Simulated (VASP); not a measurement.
# Rh (P6_3/mmc) in VASP: further runs

Runs on Rh. Level: LDA. Tasks: single point.

Program: VASP 6.6.1. These are calculated values, not measurements. Logs are shortened: lines on timing, memory, paths and dates and some standing lists are left out, and cuts for length are marked.

## (1) The cell of the first run

Symmetry: P6_3/mmc, No. 194, hexagonal system. Conventional cell: a = 2.499 Å, b = 2.499 Å, c = 4.024 Å, α = 90.00°, β = 90.00°, γ = 120.00°. Rh (site symmetry -6m2) has 12 Rh at 2.48 to 2.50 Å within 3.3 Å.

This isn't the form of Rh at room conditions, which is fcc.

## (2) Single point, LDA, collinear spin, ferromagnetic start (10.89 Å³/atom)

INCAR

```
SYSTEM = Rh
PREC     = Accurate       ! precision mode
ENCUT    = 520            ! plane-wave cutoff, eV
EDIFF    = 1E-6           ! SCF threshold, eV
ISMEAR   = 0              ! smearing method
SIGMA    = 0.15           ! smearing width, eV
LREAL    = .FALSE.        ! projectors in reciprocal space
LASPH    = .TRUE.         ! aspherical terms in the spheres
NELM     = 150            ! most SCF steps
ALGO     = Normal         ! electronic algorithm
ISIF     = 2              ! what is computed and relaxed
LWAVE    = .FALSE.        ! write WAVECAR
LCHARG   = .FALSE.        ! write CHGCAR
ISPIN    = 2              ! spin polarisation
MAGMOM   = 0.25 0.25      ! initial moments
LORBIT   = 11             ! projections on sites
NUPDOWN  = 0.5            ! fixed moment
LMAXMIX  = 4              ! l up to which the mixer works
GGA      = CA             ! functional
NBANDS   = 26             ! bands
```

KPOINTS

```
Automatic mesh
0
G
  21 21 12
  0 0 0
```

POSCAR

```
Rh
1.0
    2.4993152817      0.0000000000      0.0000000000
   -1.2496576408      2.1644705261      0.0000000000
    0.0000000000      0.0000000000      4.0242569993
Rh
2
Direct
    0.6666666667      0.3333333333      0.7500000000
    0.3333333333      0.6666666667      0.2500000000
```

Potentials or basis: VASP PAW LDA potentials, release 64 (Rh_pv).

Started as:

```sh
$ cat potpaw_LDA.64/Rh_pv/POTCAR > POTCAR
$ mpirun -np 1 vasp_std > vasp.out
```

OUTCAR:

```text
SYSTEM = Rh
   PREC = Accurate
   ENCUT = 520
   EDIFF = 1E-6
   ISMEAR = 0
   LREAL = .FALSE.
   LASPH = .TRUE.
   NELM = 150
   ISIF = 2
   ISPIN = 2
   LORBIT = 11
   NUPDOWN = 0.5
   GGA = CA

 ion  position               nearest neighbor table
   1  0.667  0.333  0.750-   2 2.48   2 2.48   2 2.48   2 2.48   2 2.48   2 2.48
   2  0.333  0.667  0.250-   1 2.48   1 2.48   1 2.48   1 2.48   1 2.48   1 2.48

  LATTYP: Found a hexagonal cell.
 ALAT       =     2.4993152817
 C/A-ratio  =     1.6101437977

  Lattice vectors:

 A1 = (   2.4993152817,   0.0000000000,   0.0000000000)
 A2 = (  -1.2496576408,   2.1644705261,   0.0000000000)
 A3 = (   0.0000000000,   0.0000000000,   4.0242569993)

Analysis of symmetry for initial positions (statically):
=====================================================================
 Subroutine PRICEL returns:
 Original cell was already a primitive cell.

 Routine SETGRP: Setting up the symmetry group for a
 hexagonal supercell.

 Subroutine GETGRP returns: Found 24 space group operations
 (whereof 12 operations were pure point group operations)
 out of a pool of 24 trial point group operations.

The static configuration has the point symmetry D_3d.
 The point group associated with its full space group is D_6h.

Analysis of symmetry for dynamics (positions and initial velocities):
=====================================================================
 Subroutine PRICEL returns:
 Original cell was already a primitive cell.

 Routine SETGRP: Setting up the symmetry group for a
 hexagonal supercell.

 Subroutine GETGRP returns: Found 24 space group operations
 (whereof 12 operations were pure point group operations)
 out of a pool of 24 trial point group operations.

The dynamic configuration has the point symmetry D_3d.
 The point group associated with its full space group is D_6h.

Analysis of structural, dynamic, and magnetic symmetry:
=====================================================================
 Subroutine PRICEL returns:
 Original cell was already a primitive cell.

 Routine SETGRP: Setting up the symmetry group for a
 hexagonal supercell.

 Subroutine GETGRP returns: Found 24 space group operations
 (whereof 12 operations were pure point group operations)
 out of a pool of 24 trial point group operations.

The overall configuration has the point symmetry D_3d.
 The point group associated with its full space group is D_6h.

 Subroutine INISYM returns: Found 24 space group operations
 (whereof 12 operations are pure point group operations),
 and found     1 'primitive' translations

----------------------------------------------------------------------------------------

                                     Primitive cell

  volume of cell :      21.7700

  direct lattice vectors                    reciprocal lattice vectors
     2.499315282  0.000000000  0.000000000     0.400109585  0.231003377  0.000000000
    -1.249657641  2.164470526  0.000000000     0.000000000  0.462006753  0.000000000
     0.000000000  0.000000000  4.024256999     0.000000000  0.000000000  0.248493076

  length of vectors
     2.499315282  2.499315282  4.024256999     0.462006753  0.462006753  0.248493076

  position of ions in fractional coordinates (direct lattice)
     0.666666667  0.333333333  0.750000000
     0.333333333  0.666666667  0.250000000

  ion indices of the primitive-cell ions
   primitive index   ion index
                 1           1
                 2           2

----------------------------------------------------------------------------------------

 KPOINTS: Automatic mesh

Automatic generation of k-mesh.
 Grid dimensions read from file:
 generate k-points for:   21   21   12

 Generating k-lattice:

  Cartesian coordinates                     Fractional coordinates (reciprocal lattice)
     0.019052837  0.011000161  0.000000000     0.047619048  0.000000000  0.000000000
     0.000000000  0.022000322  0.000000000     0.000000000  0.047619048  0.000000000
     0.000000000  0.000000000  0.020707756     0.000000000  0.000000000  0.083333333

  Length of vectors
     0.022000322  0.022000322  0.020707756

  Shift w.r.t. Gamma in fractional coordinates (k-lattice)
     0.000000000  0.000000000  0.000000000

 Subroutine IBZKPT returns following result:
 ===========================================

 Found    336 irreducible k-points:

 Following reciprocal coordinates:
            Coordinates               Weight
  0.000000  0.000000  0.000000      1.000000
  0.047619  0.000000  0.000000      6.000000
  0.095238 -0.000000  0.000000      6.000000
  0.142857 -0.000000  0.000000      6.000000
  0.190476 -0.000000  0.000000      6.000000
  0.238095  0.000000  0.000000      6.000000
[... 16 lines left out ...]
  0.142857  0.095238  0.000000     12.000000
  0.190476  0.095238  0.000000     12.000000
 [... further k-points ...]
   k-points           NKPTS =    336   k-points in BZ     NKDIM =    336   number of bands    NBANDS=     26
   number of dos      NEDOS =    301   number of ions     NIONS =      2
   total plane-waves  NPLWV =  12000
   dimension x,y,z NGX =    20 NGY =   20 NGZ =   30
   dimension x,y,z NGXF=    40 NGYF=   40 NGZF=   60
   ions per type =               2
   NGX,Y,Z   is equivalent  to a cutoff of  13.30, 13.30, 12.39 a.u.
   NGXF,Y,Z  is equivalent  to a cutoff of  26.61, 26.61, 24.79 a.u.
 SYSTEM =  Rh
   PREC   = accura    normal or accurate (medium, high low for compatibility)
   ISTART =      0    job   : 0-new  1-cont  2-samecut
   ICHARG =      2    charge: 1-file 2-atom 10-const
   ISPIN  =      2    spin polarized calculation?
   LNONCOLLINEAR =      F non collinear calculations
   LSORBIT =      F    spin-orbit coupling
   LASPH  =      T    aspherical Exc in radial PAW
   ENCUT  =  520.0 eV  38.22 Ry    6.18 a.u.   4.65  4.65  7.48*2*pi/ulx,y,z
   NELM   =    150;   NELMIN=  2; NELMDL= -5     # of ELM steps
   EDIFF  = 0.1E-05   stopping-criterion for ELM
   LREAL  =      F    real-space projection
   EDIFFG = 0.1E-04   stopping-criterion for IOM
   NSW    =      0    number of steps for IOM
   IBRION =     -1    ionic relax: 0-MD 1-quasi-New 2-CG
   NFREE  =      0    steps in history (QN), initial steepest desc. (CG)
   ISIF   =      2    stress and relaxation
   ISYM   =      2    0-nonsym 1-usesym 2-fastsym
   POTIM  = 0.5000    time-step for ionic-motion
   TEBEG  =    0.0;   TEEND  =   0.0 temperature during run
   PSTRESS=    0.0 pullay stress
   NELECT =      30.0000    total number of electrons
   NUPDOWN=       0.5000    fix difference up-down
   EMIN   =  10.00;   EMAX   =-10.00  energy-range for DOS
   EFERMI =   0.00;   METHOD = LEGACY
   ISMEAR =     0;   SIGMA  =   0.15  broadening in eV -4-tet -1-fermi 0-gaus
   EFERMI_NEDOS =   21; number of points for ismear=-14 and -15
   IALGO  =     38    algorithm
   IMIX   =      4    mixing-type and parameters
     AMIX     =   0.40;   BMIX     =  1.00
     AMIX_MAG =   1.60;   BMIX_MAG =  1.00
  volume/ion in A,a.u.               =      10.89        73.46
  Fermi-wavevector in a.u.,A,eV,Ry     =   1.821779  3.442664 45.156103  3.318880
  Thomas-Fermi vector in A             =   2.878073
   LORBIT       =     11    0 simple, 1 ext, 2 COOP (PROOUT), +10 PAW based schemes
   GGA     = CA    functional components
   LHFCALC =     F    Hartree Fock is set to
   AEXX    =    0.0000 exact exchange contribution
   IVDW    =     0    specifies the selected vdW correction
   LEPSILON=     F    determine dielectric tensor
   LRPA    =     F    only Hartree local field effects (RPA)
 spin polarized calculation
 Gauss-broadening in eV      SIGMA  =   0.15
  energy-cutoff  :      520.00
  volume of cell :       21.77
 maximum number of plane-waves:       602
 NGX is ok and might be reduce to    20

 number of electron      29.9999998 magnetization       0.5000000

 Free energy of the ion-electron system (eV)
  ---------------------------------------------------
  ext. energy  EPLUGINS =         0.00000000
  ---------------------------------------------------
  free energy    TOTEN  =       -15.96312984 eV

  energy without entropy =      -15.93663720  energy(sigma->0) =      -15.94988352

 E-fermi :  16.5803     XC(G=0): -15.8855

 val. band max:       16.8778671198   @ k =   0.3810  -0.0000   0.0000
 cond. band min:      16.5820919002   @ k =   0.3810   0.2381   0.0833
 fundamental gap:     -0.2957752196
 Fermi energy:        16.8783820914

 spin component 1

 k-point     1 :       0.0000    0.0000    0.0000
  band No.  band energies     occupation
      1     -31.7151      1.00000
      2     -30.2746      1.00000
      3     -30.2746      1.00000
      4     -30.0432      1.00000
      5     -30.0432      1.00000
      6     -30.0406      1.00000
[... 18 lines left out ...]
     25      41.6668      0.00000
     26      41.6668      0.00000
[... 644 lines left out ...]
      4     -30.4321      1.00000
      5     -30.1791      1.00000
      6     -30.1782      1.00000
[... 18 lines left out ...]
     25      37.2352      0.00000
     26      38.7381      0.00000

 [... further k-points ...]

 spin component 2

 k-point     1 :       0.0000    0.0000    0.0000
  band No.  band energies     occupation
      1     -31.5330      1.00000
      2     -30.0926      1.00000
      3     -30.0926      1.00000
      4     -29.8606      1.00000
      5     -29.8606      1.00000
      6     -29.8518      1.00000
[... 18 lines left out ...]
     25      41.7415      0.00000
     26      41.7415      0.00000
[... 644 lines left out ...]
      4     -30.2508      1.00000
      5     -29.9969      1.00000
      6     -29.9899      1.00000
[... 18 lines left out ...]
     25      37.3083      0.00000
     26      38.8135      0.00000

 [... further k-points ...]

------------------------ aborting loop because EDIFF is reached ----------------------------------------

  FORCE on cell =-STRESS in cart. coord.  units (eV):
  Direction    XX          YY          ZZ          XY          YZ          ZX
  --------------------------------------------------------------------------------------
  -------------------------------------------------------------------------------------
  Total       14.1168273     14.1168273     14.6726976      0.0000000      0.0000000      0.0000000
  in kB     1038.9371037   1038.9371038   1079.8467391      0.0000000      0.0000000      0.0000000
  external PRESSURE =    1052.5736489 kB  Pullay stress =       0.0000000 kB

 VOLUME and BASIS-vectors are now :
 -----------------------------------------------------------------------------
  energy-cutoff  :      520.00
  volume of cell :       21.77
      direct lattice vectors                 reciprocal lattice vectors
     2.499315282  0.000000000  0.000000000     0.400109585  0.231003377  0.000000000
    -1.249657641  2.164470526  0.000000000     0.000000000  0.462006753  0.000000000
     0.000000000  0.000000000  4.024256999     0.000000000  0.000000000  0.248493076

 POSITION                                       TOTAL-FORCE (eV/Angst)
 -----------------------------------------------------------------------------------
      1.24966      0.72149      3.01819        -0.000000      0.000000      0.000000
     -0.00000      1.44298      1.00606         0.000000     -0.000000      0.000000
 -----------------------------------------------------------------------------------
    total drift:                               -0.000000      0.000000     -0.000000

  FREE ENERGIE OF THE ION-ELECTRON SYSTEM (eV)
  ---------------------------------------------------
  free  energy   TOTEN  =       -15.9631298394 eV

  energy  without entropy=      -15.9366371967  energy(sigma->0) =      -15.94988352

 total charge

# of ion       s       p       d       tot
------------------------------------------
    1        0.526   6.490   7.343  14.359
    2        0.526   6.490   7.343  14.359
--------------------------------------------------
tot          1.052  12.980  14.686  28.718

 magnetization (x)

# of ion       s       p       d       tot
------------------------------------------
    1        0.001   0.003   0.239   0.243
    2        0.001   0.003   0.239   0.243
--------------------------------------------------
tot          0.002   0.006   0.478   0.486
```

Wall time 6.3 min (1 thread of Intel Xeon (Emerald Rapids), shared host); peak memory 0.33 GiB.

Results:

```yaml
Free_energy: -15.9631 eV
Pressure: 105.3 GPa
Net_moment: 0.50 μB per cell
Site_moments: Rh +0.24 μB
Valence_electrons_inside_the_program's_atomic_spheres: Rh 14.36
```

Caveat: the cell stands under pressure; the total moment is fixed, so each spin has its own Fermi level and the state may be an excited one.

## (3) Single point, LDA, collinear spin (10.89 Å³/atom)

INCAR

```
PREC     = Accurate       # precision mode
ENCUT    = 520            # plane-wave cutoff, eV
EDIFF    = 1E-7           # SCF threshold, eV
ISMEAR   = 0              # smearing method
SIGMA    = 0.15           # smearing width, eV
LREAL    = F              # projectors in reciprocal space
LASPH    = T              # aspherical terms in the spheres
NELM     = 150            # most SCF steps
ALGO     = Fast           # electronic algorithm
ISIF     = 2              # what is computed and relaxed
LWAVE    = F              # write WAVECAR
LCHARG   = F              # write CHGCAR
ISPIN    = 2              # spin polarisation
MAGMOM   = 0.125 0.125    # initial moments
LORBIT   = 11             # projections on sites
NUPDOWN  = 0.25           # fixed moment
LMAXMIX  = 4              # l up to which the mixer works
NBANDS   = 26             # bands
```

KPOINTS

```
regular mesh
0
Gamma
  21 21 12
```

POSCAR is that of step 2.

Potentials or basis: VASP PAW LDA potentials, release 64 (Rh_pv).

Started as:

```sh
$ cat potpaw_LDA.64/Rh_pv/POTCAR > POTCAR
$ mpirun -np 1 vasp_std > vasp.out
```

Wall time 9.1 min (1 thread of Intel Xeon (Emerald Rapids), shared host); peak memory 0.33 GiB.

It converged, with:

| Item | Value |
| --- | --- |
| Free energy | -15.9918 eV |
| Pressure | 104.7 GPa |
| Net moment | 0.25 μB per cell |
| Site moments | Rh +0.12 μB |
| Valence electrons inside the program's atomic spheres | Rh 14.36 |

Stress tensor (GPa, compression positive):
```
103.22   0.00   0.00
  0.00 103.22   0.00
  0.00   0.00 107.80
```

Caveat: the cell stands under pressure; the total moment is fixed, so each spin has its own Fermi level and the state may be an excited one.
